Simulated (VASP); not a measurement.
# BaTiO3 in VASP: notebook, part 2 of 2

VASP 6.6.1. Earlier steps stand in the parts before.

### 4 Single point, PBE+D3(BJ)

Input file INCAR:

```
PREC     = Accurate       # precision mode
ENCUT    = 520            # plane-wave cutoff, eV
EDIFF    = 1E-7           # SCF threshold, eV
ISMEAR   = -1             # smearing method
SIGMA    = 0.05           # smearing width, eV
LREAL    = Auto         
LASPH    = True           # aspherical terms in the spheres
NELM     = 80             # most SCF steps
ALGO     = Normal         # electronic algorithm
ISIF     = 2              # what is computed and relaxed
LWAVE    = False          # write WAVECAR
LCHARG   = False          # write CHGCAR
GGA      = PE             # functional
IVDW     = 12             # dispersion correction
NBANDS   = 73             # bands
```

Input file KPOINTS:

```
Automatic mesh
0
Gamma
  2 2 1
```

Input file POSCAR:

```
BaTiO3
1.0
    5.6539850000      0.0000000000      0.0000000000
   -2.8269920000      4.8964950000      0.0000000000
    0.0000000000      0.0000000000     18.7059040000
Ba Ti O
3 3 9
Direct
    0.0000000000      0.0000000000      0.0534590576
    0.6697405948      0.2977027445      0.1645042121
    0.3162876468      0.6552850559      0.3129332857
    0.3333302110      0.6666605398      0.1106602493
    0.0067428384     -0.0124783136      0.2472534875
    0.6587788841      0.3250896815      0.3695731572
    0.4972025029      0.9944051817      0.0585537058
    0.0056130336      0.5028086417      0.0585537058
    0.4972132058      0.5028086417      0.0585537058
    0.1381517140      0.2998267128      0.2005944220
    0.6947753795      0.8072713237      0.2049727188
    0.1950491719      0.8614120917      0.1994343604
    0.8726767585      0.6499138670      0.3304357811
    0.3502832496      0.2023692458      0.3313606228
    0.8116943681      0.1416727680      0.3379253951
```

Potentials or basis: VASP PAW PBE potentials, release 64 (Ba_sv, Ti_sv, O).

Started as:

```
$ cat potpaw_PBE.64/Ba_sv/POTCAR potpaw_PBE.64/Ti_sv/POTCAR potpaw_PBE.64/O/POTCAR > POTCAR
$ mpirun -np 1 vasp_std > vasp.out
```

OUTCAR:

```text
PREC = Accurate
   ENCUT = 520
   EDIFF = 1E-7
   ISMEAR = -1
   LREAL = Auto
   LASPH = True
   NELM = 80
   ISIF = 2
   GGA = PE
   IVDW = 12
 IVDW          = 12

 ion  position               nearest neighbor table
   1  0.000  0.000  0.053-   9 2.83   8 2.83   7 2.83   7 2.83   8 2.83   9 2.83  10 3.12  12 3.19
                            11 3.21   4 3.44   4 3.44   4 3.44   5 3.63   2 3.71   2 3.89   2 4.02
   2  0.670  0.298  0.165-   7 2.48   8 2.58  12 2.66   9 2.71  10 2.73  11 2.91  11 2.95  10 3.09
                            12 3.15   4 3.25   4 3.41   5 3.53   5 3.60   4 3.60   1 3.71   5 3.72
   3  0.316  0.655  0.313-  13 2.51  12 2.67  14 2.68  10 2.73  11 2.75  15 2.81  15 2.92  14 3.02
                            13 3.18   5 3.37   6 3.39   6 3.45   6 3.46   5 3.50   5 3.60   4 3.78
   4  0.333  0.667  0.111-   8 1.88   9 1.88   7 1.88  12 2.33   2 3.25   2 3.41   1 3.44   1 3.44
                             1 3.44   2 3.60   3 3.78
   5  0.007  0.988  0.247-  11 1.73  10 1.77  12 1.79  13 2.28  14 2.32  15 2.41   3 3.37   3 3.50
                             2 3.53   3 3.60   2 3.60   1 3.63   2 3.72
[... 514 lines left out ...]
  Direction    XX          YY          ZZ          XY          YZ          ZX
  --------------------------------------------------------------------------------------
  -------------------------------------------------------------------------------------
  Total      11.11296     9.06200    -4.82662     1.56775     1.77718     1.95643
  in kB      34.38126    28.03601   -14.93260     4.85030     5.49823     6.05281
  external pressure =       15.83 kB  Pullay stress =        0.00 kB

 VOLUME and BASIS-vectors are now :
 -----------------------------------------------------------------------------
  energy-cutoff  :      520.00
  volume of cell :      517.87
      direct lattice vectors                 reciprocal lattice vectors
     5.653985000  0.000000000  0.000000000     0.176866405  0.102113841  0.000000000
    -2.826992000  4.896495000  0.000000000     0.000000000  0.204227718  0.000000000
     0.000000000  0.000000000 18.705904000     0.000000000  0.000000000  0.053459058

 POSITION                                       TOTAL-FORCE (eV/Angst)
 -----------------------------------------------------------------------------------
      0.00000      0.00000      1.00000         0.179442     -0.135055     -1.010544
      2.94510      1.45770      3.07720        -0.599016      1.349491      0.539961
     -0.06420      3.20860      5.85370         0.940441      0.049445     -0.818862
      0.00000      3.26430      2.07000        -0.037446     -0.524516     -3.650983
     -2.75359      4.83539      4.62510         0.466611      0.104672      1.393035
      2.80570      1.59180      6.91320         2.204296      1.361507      0.462618
     -0.00000      4.86910      1.09530         0.148009     -1.889752      1.569402
     -1.38970      2.46200      1.09530         1.578578      0.857741      1.785781
      1.38980      2.46200      1.09530        -1.337097      0.736164      1.915334
     -0.06650      1.46810      3.75230        -0.057594      1.855852     -0.609336
      1.64610      3.95280      3.83420        -2.112554     -1.060079     -1.154860
     -1.33240      4.21790      3.73060         1.157321     -1.172889     -0.469250
      3.09680      3.18230      6.18110        -0.865617      0.325773      0.616672
      1.40840      0.99090      6.19840        -1.866295     -1.410608     -0.700686
      4.18880      0.69370      6.32120         0.200920     -0.447745      0.131720
 -----------------------------------------------------------------------------------
    total drift:                               -0.015497     -0.013828      0.003930

  FREE ENERGIE OF THE ION-ELECTRON SYSTEM (eV)
  ---------------------------------------------------
  free  energy   TOTEN  =      -116.0489450800 eV

  energy  without entropy=     -116.0048680266  energy(sigma->0) =     -116.02690655
```

stdout:

```text
POSCAR found type information on POSCAR BaTiO
 POSCAR found :  3 types and      15 ions
 scaLAPACK will be used
 LDA part: xc-table for (Slater+PW92), standard interpolation
 POSCAR, INCAR and KPOINTS ok, starting setup
 FFT: planning ... GRIDC
 FFT: planning ... GRID_SOFT
 FFT: planning ... GRID
 WAVECAR not read
 entering main loop
```

It took 4.2 min on 1 thread of Intel Xeon 6975P-C (Granite Rapids), shared host; peak memory 0.57 GiB.

Results:

* Free energy: -116.0489 eV
* Largest force: 3.689 eV/Å
* Band gap on the k mesh: 0.07 eV, direct
* Dispersion energy per atom: -0.167 eV

Forces on the atoms (eV/Å):
```
Ba   0.179 -0.135 -1.011
Ba  -0.599  1.349  0.540
Ba   0.940  0.049 -0.819
Ti  -0.037 -0.525 -3.651
Ti   0.467  0.105  1.393
Ti   2.204  1.362  0.463
O    0.148 -1.890  1.569
O    1.579  0.858  1.786
O   -1.337  0.736  1.915
O   -0.058  1.856 -0.609
O   -2.113 -1.060 -1.155
O    1.157 -1.173 -0.469
O   -0.866  0.326  0.617
O   -1.866 -1.411 -0.701
O    0.201 -0.448  0.132
```

Caveat: the k points lie up to 0.64 Å⁻¹ apart; spin-orbit coupling is left out, which moves the levels of the heavy elements.
